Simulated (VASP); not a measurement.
# Lu (P6_3/mmc) in VASP: single point with LDA

Aim: the single point of Lu with LDA.

All numbers are computed with VASP 6.6.1; they aren't measurements. Logs are shortened: lines on timing, memory, paths and dates and some standing lists are left out, and cuts for length are marked.

## 1. The cell of the first run

The structure is hexagonal, space group P6_3/mmc (No. 194). Conventional cell: a = 2.469 Å, b = 2.469 Å, c = 7.959 Å, α = 90.00°, β = 90.00°, γ = 120.00°. Within 3.2 Å of Lu (site symmetry -3m) lie 12 Lu at 2.45 to 2.47 Å. Within 3.2 Å of Lu (site symmetry -6m2) lie 12 Lu at 2.45 to 2.47 Å.

## 2. Single point, LDA

INCAR

```
SYSTEM = Lu
  ALGO = Normal
  EDIFF = 1E-6
  ENCUT = 520
  GGA = CA
  ISIF = 2
  ISMEAR = -1
  LASPH = .TRUE.
  LCHARG = .FALSE.
  LREAL = .FALSE.
  LWAVE = .FALSE.
  NBANDS = 58
  NELM = 80
  PREC = Accurate
  SIGMA = 0.08
```

KPOINTS

```
k-points
0
G
  14 14 4
  0 0 0
```

POSCAR

```
Lu
1.0
    2.4688413151      0.0000000000      0.0000000000
   -1.2344206575      2.1380792968      0.0000000000
    0.0000000000      0.0000000000      7.9590042051
Lu
4
Direct
    0.0000000000      0.0000000000      0.0000000000
    0.0000000000      0.0000000000      0.5000000000
    0.3333333333      0.6666666667      0.2500000000
    0.6666666667      0.3333333333      0.7500000000
```

Potentials or basis: VASP PAW PBE potentials, release 64 (Lu).

Run with:

```sh
cat potpaw_PBE.64/Lu/POTCAR > POTCAR
mpirun -np 1 vasp_std > vasp.out
```

OUTCAR:

```text
SYSTEM = Lu
   EDIFF = 1E-6
   ENCUT = 520
   GGA = CA
   ISIF = 2
   ISMEAR = -1
   LASPH = .TRUE.
   LREAL = .FALSE.
   NELM = 80
   PREC = Accurate

 ion  position               nearest neighbor table
   1  0.000  0.000  0.000-   3 2.45   4 2.45   3 2.45   4 2.45   4 2.45   3 2.45   4 3.48   3 3.48
                             3 3.48   4 3.48   3 3.48   4 3.48
   2  0.000  0.000  0.500-   3 2.45   4 2.45   3 2.45   4 2.45   4 2.45   3 2.45   4 3.48   3 3.48
                             3 3.48   4 3.48   3 3.48   4 3.48
   3  0.333  0.667  0.250-   1 2.45   2 2.45   1 2.45   2 2.45   1 2.45   2 2.45   1 3.48   2 3.48
                             1 3.48   2 3.48   1 3.48   2 3.48
   4  0.667  0.333  0.750-   1 2.45   2 2.45   1 2.45   2 2.45   1 2.45   2 2.45   1 3.48   2 3.48
                             1 3.48   2 3.48   1 3.48   2 3.48

  LATTYP: Found a hexagonal cell.
 ALAT       =     2.4688413151
 C/A-ratio  =     3.2237811950

  Lattice vectors:

 A1 = (   2.4688413151,   0.0000000000,   0.0000000000)
 A2 = (  -1.2344206575,   2.1380792968,   0.0000000000)
 A3 = (   0.0000000000,   0.0000000000,   7.9590042051)

Analysis of symmetry for initial positions (statically):
=====================================================================
 Subroutine PRICEL returns:
 Original cell was already a primitive cell.

 Routine SETGRP: Setting up the symmetry group for a
 hexagonal supercell.

 Subroutine GETGRP returns: Found 24 space group operations
 (whereof 12 operations were pure point group operations)
 out of a pool of 24 trial point group operations.

The static configuration has the point symmetry D_3d.
 The point group associated with its full space group is D_6h.

Analysis of symmetry for dynamics (positions and initial velocities):
=====================================================================
 Subroutine PRICEL returns:
 Original cell was already a primitive cell.

 Routine SETGRP: Setting up the symmetry group for a
 hexagonal supercell.

 Subroutine GETGRP returns: Found 24 space group operations
 (whereof 12 operations were pure point group operations)
 out of a pool of 24 trial point group operations.

The dynamic configuration has the point symmetry D_3d.
 The point group associated with its full space group is D_6h.

 Subroutine INISYM returns: Found 24 space group operations
 (whereof 12 operations are pure point group operations),
 and found     1 'primitive' translations

----------------------------------------------------------------------------------------

                                     Primitive cell

  volume of cell :      42.0122

  direct lattice vectors                    reciprocal lattice vectors
     2.468841315  0.000000000  0.000000000     0.405048309  0.233854750  0.000000000
    -1.234420658  2.138079297  0.000000000     0.000000000  0.467709501  0.000000000
     0.000000000  0.000000000  7.959004205     0.000000000  0.000000000  0.125643859

  length of vectors
     2.468841315  2.468841315  7.959004205     0.467709501  0.467709501  0.125643859

  position of ions in fractional coordinates (direct lattice)
     0.000000000  0.000000000  0.000000000
     0.000000000  0.000000000  0.500000000
     0.333333333  0.666666667  0.250000000
     0.666666667  0.333333333  0.750000000

  ion indices of the primitive-cell ions
   primitive index   ion index
                 1           1
                 2           2
                 3           3
                 4           4

----------------------------------------------------------------------------------------

 KPOINTS: k-points

Automatic generation of k-mesh.
 Grid dimensions read from file:
 generate k-points for:   14   14    4

 Generating k-lattice:

  Cartesian coordinates                     Fractional coordinates (reciprocal lattice)
     0.028932022  0.016703911  0.000000000     0.071428571  0.000000000  0.000000000
     0.000000000  0.033407821  0.000000000     0.000000000  0.071428571  0.000000000
     0.000000000  0.000000000  0.031410965     0.000000000  0.000000000  0.250000000

  Length of vectors
     0.033407821  0.033407821  0.031410965

  Shift w.r.t. Gamma in fractional coordinates (k-lattice)
     0.000000000  0.000000000  0.000000000

 Subroutine IBZKPT returns following result:
 ===========================================

 Found     72 irreducible k-points:

 Following reciprocal coordinates:
            Coordinates               Weight
  0.000000  0.000000  0.000000      1.000000
  0.071429 -0.000000  0.000000      6.000000
  0.142857  0.000000  0.000000      6.000000
  0.214286 -0.000000  0.000000      6.000000
  0.285714 -0.000000  0.000000      6.000000
  0.357143  0.000000  0.000000      6.000000
[... 16 lines left out ...]
  0.285714  0.285714  0.000000      6.000000
  0.357143  0.285714  0.000000      6.000000
 [... further k-points ...]
   k-points           NKPTS =     72   k-points in BZ     NKDIM =     72   number of bands    NBANDS=     58
   number of dos      NEDOS =    301   number of ions     NIONS =      4
   total plane-waves  NPLWV =  19440
   dimension x,y,z NGX =    18 NGY =   18 NGZ =   60
   dimension x,y,z NGXF=    36 NGYF=   36 NGZF=  120
   ions per type =               4
   NGX,Y,Z   is equivalent  to a cutoff of  12.12, 12.12, 12.53 a.u.
   NGXF,Y,Z  is equivalent  to a cutoff of  24.24, 24.24, 25.07 a.u.
 SYSTEM =  Lu
   PREC   = accura    normal or accurate (medium, high low for compatibility)
   ISTART =      0    job   : 0-new  1-cont  2-samecut
   ICHARG =      2    charge: 1-file 2-atom 10-const
   ISPIN  =      1    spin polarized calculation?
   LNONCOLLINEAR =      F non collinear calculations
   LSORBIT =      F    spin-orbit coupling
   LASPH  =      T    aspherical Exc in radial PAW
   ENCUT  =  520.0 eV  38.22 Ry    6.18 a.u.   4.59  4.59 14.80*2*pi/ulx,y,z
   NELM   =     80;   NELMIN=  2; NELMDL= -5     # of ELM steps
   EDIFF  = 0.1E-05   stopping-criterion for ELM
   LREAL  =      F    real-space projection
   EDIFFG = 0.1E-04   stopping-criterion for IOM
   NSW    =      0    number of steps for IOM
   IBRION =     -1    ionic relax: 0-MD 1-quasi-New 2-CG
   NFREE  =      0    steps in history (QN), initial steepest desc. (CG)
   ISIF   =      2    stress and relaxation
   ISYM   =      2    0-nonsym 1-usesym 2-fastsym
   POTIM  = 0.5000    time-step for ionic-motion
   TEBEG  =    0.0;   TEEND  =   0.0 temperature during run
   PSTRESS=    0.0 pullay stress
   NELECT =     100.0000    total number of electrons
   NUPDOWN=      -1.0000    fix difference up-down
   EMIN   =  10.00;   EMAX   =-10.00  energy-range for DOS
   EFERMI =   0.00;   METHOD = LEGACY
   ISMEAR =    -1;   SIGMA  =   0.08  broadening in eV -4-tet -1-fermi 0-gaus
   EFERMI_NEDOS =   21; number of points for ismear=-14 and -15
   IALGO  =     38    algorithm
   IMIX   =      4    mixing-type and parameters
     AMIX     =   0.40;   BMIX     =  1.00
     AMIX_MAG =   1.60;   BMIX_MAG =  1.00
  volume/ion in A,a.u.               =      10.50        70.88
  Fermi-wavevector in a.u.,A,eV,Ry     =   2.185829  4.130619 65.006596  4.777850
  Thomas-Fermi vector in A             =   3.152550
   LORBIT       =      0    0 simple, 1 ext, 2 COOP (PROOUT), +10 PAW based schemes
   GGA     = CA    functional components
   LHFCALC =     F    Hartree Fock is set to
   AEXX    =    0.0000 exact exchange contribution
   IVDW    =     0    specifies the selected vdW correction
   LEPSILON=     F    determine dielectric tensor
   LRPA    =     F    only Hartree local field effects (RPA)
 non-spin polarized calculation
  energy-cutoff  :      520.00
  volume of cell :       42.01
 maximum number of plane-waves:      1154
   NGX =  9   NGY =  9   NGZ = 29

 number of electron     100.0000000 magnetization

 number of electron      99.9999996 magnetization

 Free energy of the ion-electron system (eV)
  ---------------------------------------------------
  ext. energy  EPLUGINS =         0.00000000
  ---------------------------------------------------
  free energy    TOTEN  =         2.15918039 eV

  energy without entropy =        2.20015849  energy(sigma->0) =        2.17966944

 E-fermi :   7.4457     XC(G=0): -17.4711

 val. band max:        7.4047362067   @ k =   0.2143  -0.0000   0.5000
 cond. band min:       7.4541728729   @ k =   0.1429   0.0000   0.5000
 fundamental gap:      0.0494366662
 Fermi energy:         7.4456512301

 k-point     1 :       0.0000    0.0000    0.0000
  band No.  band energies     occupation
      1     -50.0721      2.00000
      2     -49.2935      2.00000
      3     -49.2701      2.00000
      4     -48.3857      2.00000
      5     -24.2930      2.00000
      6     -20.8318      2.00000
[... 50 lines left out ...]
     57      10.7563      0.00000
     58      10.8586      0.00000

 k-point     2 :       0.0714   -0.0000    0.0000
  band No.  band energies     occupation
      1     -50.0096      2.00000
      2     -49.2439      2.00000
      3     -49.2207      2.00000
      4     -48.3532      2.00000
      5     -24.1917      2.00000
      6     -20.8558      2.00000
[... 50 lines left out ...]
     57      10.7528      0.00000
     58      11.2703      0.00000

 k-point     3 :       0.1429    0.0000    0.0000
  band No.  band energies     occupation
      1     -49.8294      2.00000
      2     -49.1032      2.00000
      3     -49.0803      2.00000
      4     -48.2636      2.00000
      5     -23.8937      2.00000
      6     -20.9990      2.00000
[... 1216 lines left out ...]
      3     -48.0926      2.00000
      4     -47.9340      2.00000
      5     -23.0609      2.00000
      6     -22.8836      2.00000
[... 50 lines left out ...]
     57      12.9702      0.00000
     58      13.7162      0.00000

 k-point    24 :       0.3571    0.2857    0.0000
  band No.  band energies     occupation
      1     -48.1418      2.00000
      2     -48.0743      2.00000
      3     -48.0568      2.00000
      4     -47.9936      2.00000
      5     -22.9975      2.00000
      6     -22.7137      2.00000
[... 50 lines left out ...]
     57      13.3394      0.00000
     58      14.0073      0.00000

 [... further k-points ...]

------------------------ aborting loop because EDIFF is reached ----------------------------------------

  FORCE on cell =-STRESS in cart. coord.  units (eV):
  Direction    XX          YY          ZZ          XY          YZ          ZX
  --------------------------------------------------------------------------------------
  -------------------------------------------------------------------------------------
  Total       68.0867071     68.0867071     68.3877539      0.0000000     -0.0000000      0.0000000
  in kB     2596.5530145   2596.5530145   2608.0337303      0.0000001     -0.0000000      0.0000000
  external PRESSURE =    2600.3799198 kB  Pullay stress =       0.0000000 kB

 VOLUME and BASIS-vectors are now :
 -----------------------------------------------------------------------------
  energy-cutoff  :      520.00
  volume of cell :       42.01
      direct lattice vectors                 reciprocal lattice vectors
     2.468841315  0.000000000  0.000000000     0.405048309  0.233854750  0.000000000
    -1.234420658  2.138079297  0.000000000     0.000000000  0.467709501  0.000000000
     0.000000000  0.000000000  7.959004205     0.000000000  0.000000000  0.125643859

 POSITION                                       TOTAL-FORCE (eV/Angst)
 -----------------------------------------------------------------------------------
      0.00000      0.00000      0.00000         0.000000     -0.000000      0.000000
      0.00000      0.00000      3.97950         0.000000     -0.000000      0.000000
     -0.00000      1.42539      1.98975         0.000000      0.000000      0.000000
      1.23442      0.71269      5.96925        -0.000000      0.000000     -0.000000
 -----------------------------------------------------------------------------------
    total drift:                                0.000000     -0.000000      0.000000

  FREE ENERGIE OF THE ION-ELECTRON SYSTEM (eV)
  ---------------------------------------------------
  free  energy   TOTEN  =         2.1591803875 eV

  energy  without entropy=        2.2001584871  energy(sigma->0) =        2.17966944
```

It took 4 min on 1 thread of Intel Xeon Platinum 8488C (Sapphire Rapids), shared host; peak memory 0.25 GiB.

What came out:

| Item | Value |
| --- | --- |
| Free energy | 2.1592 eV |
| Pressure | 260.0 GPa |
| Band gap on the k mesh | zero (bands 50 and 51 overlap by 2.73 eV) |

Levels at points of the mesh, in eV from the Fermi level:
```csv
k point,band 47,band 48,band 49,band 50,band 51,band 52,band 53,band 54
"(0.00, 0.00, 0.00)",-3.57,-3.47,1.21,1.21,1.50,1.50,2.27,2.91
"(0.50, 0.00, 0.00)",-4.97,-3.60,-2.91,-1.42,-0.74,1.04,1.39,4.73
"(0.00, 0.00, 0.50)",-4.44,-4.44,1.70,1.70,1.70,1.70,1.75,1.75
"(0.50, 0.00, 0.50)",-4.26,-4.26,-3.75,-3.75,0.71,0.71,2.51,2.51
```

Caveat: the cell stands under pressure; the PAW data sets were made with another functional, which shifts forces and pressure a little; spin-orbit coupling is left out, which moves the levels of the heavy elements.

The gap in the log of VASP goes by the Fermi energy; the results here count the filled bands.